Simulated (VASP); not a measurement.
# Mn (P6/mmm) in VASP: a series of runs

The runs below take Mn through single point, with PBE.

Program: VASP 6.6.1. These are calculated values, not measurements. Logs are shortened: lines on timing, memory, paths and dates and some standing lists are left out, and cuts for length are marked.

**1. The cell of the first run**

The structure is hexagonal, space group P6/mmm (No. 191). The conventional cell has a = 3.743 Å, b = 3.743 Å, c = 2.348 Å, α = 90.00°, β = 90.00°, γ = 120.00°. Within 3.1 Å of Mn (site symmetry 6/mmm) lie 14 Mn at 2.35 to 2.46 Å. Within 2.9 Å of Mn (site symmetry -6m2) lie 11 Mn at 2.16 to 2.46 Å.

This isn't the form of Mn at room conditions, which is a 58-atom cubic cell.

**2. Single point, PBE (9.50 Å³/atom)**

The input, INCAR:

```
ALGO = Normal
EDIFF = 1E-6
ENCUT = 680
GGA = PE
GGA_COMPAT = False
ISIF = 2
ISMEAR = -1
LASPH = True
LCHARG = False
LREAL = False
LWAVE = False
NBANDS = 30
NELM = 120
PREC = Accurate
SIGMA = 0.1
```

The input, KPOINTS:

```
k-points
0
Gamma
  12 12 17
```

The input, POSCAR:

```
Mn
1.0
    3.7432432570      0.0000000000      0.0000000000
   -1.8716216285      3.2417437531      0.0000000000
    0.0000000000      0.0000000000      2.3477790045
Mn
3
Direct
    0.0000000000      0.0000000000      0.0000000000
    0.3333333333      0.6666666667      0.5000000000
    0.6666666667      0.3333333333      0.5000000000
```

Potentials or basis: VASP PAW PBE potentials, release 64 (Mn_sv).

Started as:

```sh
$ cat potpaw_PBE.64/Mn_sv/POTCAR > POTCAR
$ mpirun -np 1 vasp_std > vasp.out
```

OUTCAR:

```text
EDIFF = 1E-6
   ENCUT = 680
   GGA = PE
   ISIF = 2
   ISMEAR = -1
   LASPH = True
   LREAL = False
   NELM = 120
   PREC = Accurate

 ion  position               nearest neighbor table
   1  0.000  0.000  0.000-   2 2.46   3 2.46   2 2.46   3 2.46   2 2.46   2 2.46   3 2.46   3 2.46
                             3 2.46   3 2.46   2 2.46   2 2.46
   2  0.333  0.667  0.500-   3 2.16   3 2.16   3 2.16   1 2.46   1 2.46   1 2.46   1 2.46   1 2.46
                             1 2.46
   3  0.667  0.333  0.500-   2 2.16   2 2.16   2 2.16   1 2.46   1 2.46   1 2.46   1 2.46   1 2.46
                             1 2.46

  LATTYP: Found a hexagonal cell.
 ALAT       =     3.7432432570
 C/A-ratio  =     0.6272044971

  Lattice vectors:

 A1 = (   3.7432432570,   0.0000000000,   0.0000000000)
 A2 = (  -1.8716216285,   3.2417437531,   0.0000000000)
 A3 = (   0.0000000000,   0.0000000000,   2.3477790045)

Analysis of symmetry for initial positions (statically):
=====================================================================
 Subroutine PRICEL returns:
 Original cell was already a primitive cell.

 Routine SETGRP: Setting up the symmetry group for a
 hexagonal supercell.

 Subroutine GETGRP returns: Found 24 space group operations
 (whereof 24 operations were pure point group operations)
 out of a pool of 24 trial point group operations.

The static configuration has the point symmetry D_6h.

Analysis of symmetry for dynamics (positions and initial velocities):
=====================================================================
 Subroutine PRICEL returns:
 Original cell was already a primitive cell.

 Routine SETGRP: Setting up the symmetry group for a
 hexagonal supercell.

 Subroutine GETGRP returns: Found 24 space group operations
 (whereof 24 operations were pure point group operations)
 out of a pool of 24 trial point group operations.

The dynamic configuration has the point symmetry D_6h.

 Subroutine INISYM returns: Found 24 space group operations
 (whereof 24 operations are pure point group operations),
 and found     1 'primitive' translations

----------------------------------------------------------------------------------------

                                     Primitive cell

  volume of cell :      28.4894

  direct lattice vectors                    reciprocal lattice vectors
     3.743243257  0.000000000  0.000000000     0.267148013  0.154237977  0.000000000
    -1.871621629  3.241743753  0.000000000     0.000000000  0.308475955  0.000000000
     0.000000000  0.000000000  2.347779004     0.000000000  0.000000000  0.425934467

  length of vectors
     3.743243257  3.743243257  2.347779004     0.308475955  0.308475955  0.425934467

  position of ions in fractional coordinates (direct lattice)
     0.000000000  0.000000000  0.000000000
     0.333333333  0.666666667  0.500000000
     0.666666667  0.333333333  0.500000000

  ion indices of the primitive-cell ions
   primitive index   ion index
                 1           1
                 2           2
                 3           3

----------------------------------------------------------------------------------------

 KPOINTS: k-points

Automatic generation of k-mesh.
 Grid dimensions read from file:
 generate k-points for:   12   12   17

 Generating k-lattice:

  Cartesian coordinates                     Fractional coordinates (reciprocal lattice)
     0.022262334  0.012853165  0.000000000     0.083333333 -0.000000000  0.000000000
     0.000000000  0.025706330  0.000000000     0.000000000  0.083333333  0.000000000
     0.000000000  0.000000000  0.025054969     0.000000000  0.000000000  0.058823529

  Length of vectors
     0.025706330  0.025706330  0.025054969

  Shift w.r.t. Gamma in fractional coordinates (k-lattice)
     0.000000000  0.000000000  0.000000000

 Subroutine IBZKPT returns following result:
 ===========================================

 Found    171 irreducible k-points:

 Following reciprocal coordinates:
            Coordinates               Weight
  0.000000  0.000000  0.000000      1.000000
  0.083333 -0.000000  0.000000      6.000000
  0.166667  0.000000  0.000000      6.000000
  0.250000 -0.000000  0.000000      6.000000
  0.333333 -0.000000  0.000000      6.000000
  0.416667  0.000000  0.000000      6.000000
[... 16 lines left out ...]
  0.250000 -0.000000  0.058824     12.000000
  0.333333 -0.000000  0.058824     12.000000
 [... further k-points ...]
   k-points           NKPTS =    171   k-points in BZ     NKDIM =    171   number of bands    NBANDS=     30
   number of dos      NEDOS =    301   number of ions     NIONS =      3
   total plane-waves  NPLWV =  20480
   dimension x,y,z NGX =    32 NGY =   32 NGZ =   20
   dimension x,y,z NGXF=    64 NGYF=   64 NGZF=   40
   ions per type =               3
   NGX,Y,Z   is equivalent  to a cutoff of  14.21, 14.21, 14.16 a.u.
   NGXF,Y,Z  is equivalent  to a cutoff of  28.42, 28.42, 28.32 a.u.
 SYSTEM =  unknown system
   PREC   = accura    normal or accurate (medium, high low for compatibility)
   ISTART =      0    job   : 0-new  1-cont  2-samecut
   ICHARG =      2    charge: 1-file 2-atom 10-const
   ISPIN  =      1    spin polarized calculation?
   LNONCOLLINEAR =      F non collinear calculations
   LSORBIT =      F    spin-orbit coupling
   LASPH  =      T    aspherical Exc in radial PAW
   ENCUT  =  680.0 eV  49.98 Ry    7.07 a.u.   7.96  7.96  4.99*2*pi/ulx,y,z
   NELM   =    120;   NELMIN=  2; NELMDL= -5     # of ELM steps
   EDIFF  = 0.1E-05   stopping-criterion for ELM
   LREAL  =      F    real-space projection
   EDIFFG = 0.1E-04   stopping-criterion for IOM
   NSW    =      0    number of steps for IOM
   IBRION =     -1    ionic relax: 0-MD 1-quasi-New 2-CG
   NFREE  =      0    steps in history (QN), initial steepest desc. (CG)
   ISIF   =      2    stress and relaxation
   ISYM   =      2    0-nonsym 1-usesym 2-fastsym
   POTIM  = 0.5000    time-step for ionic-motion
   TEBEG  =    0.0;   TEEND  =   0.0 temperature during run
   PSTRESS=    0.0 pullay stress
   NELECT =      45.0000    total number of electrons
   NUPDOWN=      -1.0000    fix difference up-down
   EMIN   =  10.00;   EMAX   =-10.00  energy-range for DOS
   EFERMI =   0.00;   METHOD = LEGACY
   ISMEAR =    -1;   SIGMA  =   0.10  broadening in eV -4-tet -1-fermi 0-gaus
   EFERMI_NEDOS =   21; number of points for ismear=-14 and -15
   IALGO  =     38    algorithm
   IMIX   =      4    mixing-type and parameters
     AMIX     =   0.40;   BMIX     =  1.00
     AMIX_MAG =   1.60;   BMIX_MAG =  1.00
  volume/ion in A,a.u.               =       9.50        64.09
  Fermi-wavevector in a.u.,A,eV,Ry     =   1.906562  3.602880 49.456907  3.634980
  Thomas-Fermi vector in A             =   2.944282
   LORBIT       =      0    0 simple, 1 ext, 2 COOP (PROOUT), +10 PAW based schemes
   GGA     = PE    functional components
   LHFCALC =     F    Hartree Fock is set to
   AEXX    =    0.0000 exact exchange contribution
   IVDW    =     0    specifies the selected vdW correction
   LEPSILON=     F    determine dielectric tensor
   LRPA    =     F    only Hartree local field effects (RPA)
 non-spin polarized calculation
  energy-cutoff  :      680.00
  volume of cell :       28.49
 maximum number of plane-waves:      1167
 NGX is ok and might be reduce to    32
   NGX = 15   NGY = 15   NGZ =  9

 number of electron      45.0000018 magnetization

 Free energy of the ion-electron system (eV)
  ---------------------------------------------------
  ext. energy  EPLUGINS =         0.00000000
  ---------------------------------------------------
  free energy    TOTEN  =       -26.61462632 eV

  energy without entropy =      -26.52096502  energy(sigma->0) =      -26.56779567

 E-fermi :  16.1862     XC(G=0): -14.8950

 val. band max:       16.1857542464   @ k =   0.2500  -0.0000   0.1176
 cond. band min:      16.1883213111   @ k =   0.2500  -0.0000   0.1765
 fundamental gap:      0.0025670647
 Fermi energy:        16.1861849619

 k-point     1 :       0.0000    0.0000    0.0000
  band No.  band energies     occupation
      1     -63.2182      2.00000
      2     -62.8208      2.00000
      3     -62.8043      2.00000
      4     -32.2526      2.00000
      5     -32.2526      2.00000
      6     -31.7968      2.00000
[... 22 lines left out ...]
     29      26.0027      0.00000
     30      26.0301      0.00000

 k-point     2 :       0.0833   -0.0000    0.0000
  band No.  band energies     occupation
      1     -63.2113      2.00000
      2     -62.8263      2.00000
      3     -62.8060      2.00000
      4     -32.2754      2.00000
      5     -32.2582      2.00000
      6     -31.7688      2.00000
[... 22 lines left out ...]
     29      24.4024      0.00000
     30      24.5755      0.00000

 k-point     3 :       0.1667    0.0000    0.0000
  band No.  band energies     occupation
      1     -63.1912      2.00000
      2     -62.8425      2.00000
      3     -62.8106      2.00000
      4     -32.3281      2.00000
      5     -32.2606      2.00000
      6     -31.7008      2.00000
[... 22 lines left out ...]
     29      22.7370      0.00000
     30      23.1774      0.00000

 k-point     4 :       0.2500   -0.0000    0.0000
  band No.  band energies     occupation
      1     -63.1600      2.00000
      2     -62.8684      2.00000
      3     -62.8170      2.00000
      4     -32.3866      2.00000
      5     -32.2375      2.00000
      6     -31.6172      2.00000
[... 22 lines left out ...]
     29      21.2112      0.00000
     30      21.8394      0.00000

 k-point     5 :       0.3333   -0.0000    0.0000
  band No.  band energies     occupation
      1     -63.1213      2.00000
      2     -62.9019      2.00000
      3     -62.8233      2.00000
      4     -32.4358      2.00000
      5     -32.1798      2.00000
      6     -31.5347      2.00000
[... 22 lines left out ...]
     29      19.9062      0.00000
     30      20.5755      0.00000
[... 526 lines left out ...]
     29      24.5049      0.00000
     30      24.6901      0.00000

 k-point    22 :       0.1667    0.0000    0.0588
  band No.  band energies     occupation
      1     -63.1868      2.00000
      2     -62.8394      2.00000
      3     -62.8084      2.00000
      4     -32.3232      2.00000
      5     -32.2561      2.00000
      6     -31.6958      2.00000
[... 22 lines left out ...]
     29      22.8350      0.00000
     30      23.3108      0.00000

 k-point    23 :       0.2500   -0.0000    0.0588
  band No.  band energies     occupation
      1     -63.1558      2.00000
      2     -62.8652      2.00000
      3     -62.8145      2.00000
      4     -32.3807      2.00000
      5     -32.2331      2.00000
      6     -31.6140      2.00000
[... 22 lines left out ...]
     29      21.3035      0.00000
     30      22.0003      0.00000

 k-point    24 :       0.3333   -0.0000    0.0588
  band No.  band energies     occupation
      1     -63.1174      2.00000
      2     -62.8987      2.00000
      3     -62.8207      2.00000
      4     -32.4292      2.00000
      5     -32.1766      2.00000
      6     -31.5549      2.00000
[... 22 lines left out ...]
     29      19.9934      0.00000
     30      20.7785      0.00000

 [... further k-points ...]
[... 5 lines left out ...]
  --------------------------------------------------------------------------------------
  -------------------------------------------------------------------------------------
  Total        8.0100946      8.0100946      7.5398715      0.0000000      0.0000000      0.0000000
  in kB      450.4683451    450.4683451    424.0241346      0.0000000      0.0000000      0.0000000
  external PRESSURE =     441.6536083 kB  Pullay stress =       0.0000000 kB

 VOLUME and BASIS-vectors are now :
 -----------------------------------------------------------------------------
  energy-cutoff  :      680.00
  volume of cell :       28.49
      direct lattice vectors                 reciprocal lattice vectors
     3.743243257  0.000000000  0.000000000     0.267148013  0.154237977  0.000000000
    -1.871621629  3.241743753  0.000000000     0.000000000  0.308475955  0.000000000
     0.000000000  0.000000000  2.347779004     0.000000000  0.000000000  0.425934467

 POSITION                                       TOTAL-FORCE (eV/Angst)
 -----------------------------------------------------------------------------------
      0.00000      0.00000      0.00000        -0.000000      0.000000      0.000000
     -0.00000      2.16116      1.17389         0.000000     -0.000000      0.000000
      1.87162      1.08058      1.17389        -0.000000      0.000000     -0.000000
 -----------------------------------------------------------------------------------
    total drift:                               -0.000000      0.000000      0.000000

  FREE ENERGIE OF THE ION-ELECTRON SYSTEM (eV)
  ---------------------------------------------------
  free  energy   TOTEN  =       -26.6146263232 eV

  energy  without entropy=      -26.5209650179  energy(sigma->0) =      -26.56779567
```

It took 3.8 min on 1 thread of AMD EPYC 7R43 (Zen 3), shared host; peak memory 0.23 GiB.

Results:

| Property | Result |
| --- | --- |
| Free energy | -26.6146 eV |
| Pressure | 44.2 GPa |
| Band gap on the k mesh | zero (an odd number of electrons rules out a gap without spin polarisation) |

Caveat: the cell stands under pressure; the run has no spin polarisation.

**3. Single point, PBE, collinear spin, ferromagnetic start**

This run uses another cell than the first one, of 10.78 Å³/atom.

The input, INCAR:

```
SYSTEM = Mn
ALGO = Normal ; EDIFF = 1E-6
ENCUT = 520 ; GGA = PE
ISIF = 2 ; ISMEAR = -1
ISPIN = 2 ; LASPH = .TRUE.
LCHARG = .FALSE. ; LMAXMIX = 4
LORBIT = 11 ; LREAL = .FALSE.
LWAVE = .FALSE. ; MAGMOM = 3 3 3
NBANDS = 30 ; NELM = 150
PREC = Accurate ; SIGMA = 0.05
```

The input, KPOINTS:

```
k-points
0
G
  12 12 17
  0 0 0
```

The input, POSCAR:

```
Mn
1.0
    3.9021325610      0.0000000000      0.0000000000
   -1.9510662805      3.3793459268      0.0000000000
    0.0000000000      0.0000000000      2.4529150535
Mn
3
Direct
    1.0000000000      0.0000000000      0.0000000000
    0.3333333333      0.6666666667      0.5000000000
    0.6666666667      0.3333333333      0.5000000000
```

Potentials or basis: VASP PAW PBE potentials, release 64 (Mn_pv).

Started as:

```sh
$ cat potpaw_PBE.64/Mn_pv/POTCAR > POTCAR
$ mpirun -np 1 vasp_std > vasp.out
```

Run time: 6.8 min. Hardware: 1 thread of Oxide Virtual Turin-like, shared host; peak memory 0.29 GiB.

It converged, with:

* Free energy: -26.7162 eV
* Pressure: 0.0 GPa
* Net moment: 0.00 μB per cell
* Valence electrons inside the program's atomic spheres: Mn 11.93, 12.04 (each value once)

Stress tensor (GPa, compression positive):
```
-0.09  0.00  0.00
 0.00 -0.09  0.00
 0.00  0.00  0.19
```

Levels at points of the mesh, in eV from the Fermi level:
Spin up:
```
           k point  band 17  band 18  band 19  band 20  band 21  band 22
(0.00, 0.00, 0.00)    -1.08    -0.52    -0.52    -0.09    -0.09     0.03
(0.50, 0.00, 0.00)    -1.09    -0.94     0.07     0.16     1.21     1.28
```
Spin down:
| k point | band 17 | band 18 | band 19 | band 20 | band 21 | band 22 |
| --- | --- | --- | --- | --- | --- | --- |
| (0.00, 0.00, 0.00) | -1.09 | -0.52 | -0.52 | -0.08 | -0.08 | 0.02 |
| (0.50, 0.00, 0.00) | -1.10 | -0.94 | 0.08 | 0.15 | 1.21 | 1.28 |

Caveat: the moments typed at the start vanished in this run.
